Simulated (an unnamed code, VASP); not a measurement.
Two plane-wave programs on Te

The input POSCAR:

```
Te
1.0
    2.2367272124      1.2913750582      1.7416823150
   -2.2367272124      1.2913750582      1.7416823150
    0.0000000000     -2.5827501164      1.7416823150
Te
1
Direct
    0.5000000000      0.5000000000      0.5000000000
```

INCAR.step1

```
SYSTEM = Te
  PREC = Accurate
  ENCUT = 520
  ISMEAR = 0
  SIGMA = 0.15
  LREAL = .False.
  LASPH = .True.
  NELM = 60
  NBANDS = 9
  GGA = PE
  ALGO = Normal
  EDIFF = 1E-4
  LWAVE = .True.
  LCHARG = .False.
```

The input INCAR.step2:

```
SYSTEM = Te
  PREC = Accurate
  ENCUT = 520
  EDIFF = 1E-7
  ISMEAR = 0
  SIGMA = 0.15
  LREAL = .False.
  LASPH = .True.
  NELM = 60
  ALGO = Normal
  ISIF = 2
  LWAVE = .False.
  LCHARG = .True.
  METAGGA = R2SCAN
  LMIXTAU = .True.
  LELF = .True.
  LVHAR = .True.
  NBANDS = 9
  ISTART = 1
```

The input KPOINTS:

```
Automatic mesh
0
Gamma
  15 15 15
  0 0 0
```

Input for the unnamed code:

```yaml
crystal:
  lattice:
    - [2.2367272124, 1.2913750582, 1.741682315]
    - [-2.2367272124, 1.2913750582, 1.741682315]
    - [0.0, -2.5827501164, 1.741682315]
  atoms:
    - { symbol: Te, position: [0.5, 0.5, 0.5] }
basis:
  ecutwfc: 500
kpoints:
  mp_grid: { grid: [15, 15, 15] }
hamiltonian:
  xc: r2scan
scf:
  occupations: { method: gaussian, width: 0.15 }
output:
  forces: true
  stress: true
  eigenvalues: true
```

Change from the starting cell: strain -0.030 along x and y, +0.030 along z, atoms carried along.

Alike in both runs: task single point; functional r2SCAN; k mesh 15 × 15 × 15; occupations gaussian, width 0.15 eV; no spin polarisation.

|  | VASP | unnamed code |
| --- | --- | --- |
| version | VASP 6.6.1 | unnamed code |
| potentials or method | VASP PAW PBE potentials, release 64 (Te) | scalar-relativistic, plane waves, PAW |
| plane-wave cutoff (eV) | 520 | 500 |
| valence electrons in the cell | 6 | 16 |

```tsv
	VASP	unnamed code	unnamed code less VASP
gap on the k mesh at the Fermi level (eV)	none	none	-
pressure (GPa)	4.3	4.3	+0.02
traceless stress, the component that is largest in VASP (GPa)	-0.14	-0.14	0.000
```

VASP's potentials were made for PBE, not for r2SCAN. A gap of «none» marks a metal or a gap that the smearing closes. VASP's potentials hold 6 valence electrons a cell and the unnamed code's 16, so a difference there can come from the potentials and not from the codes.

Spin-orbit coupling is off throughout.
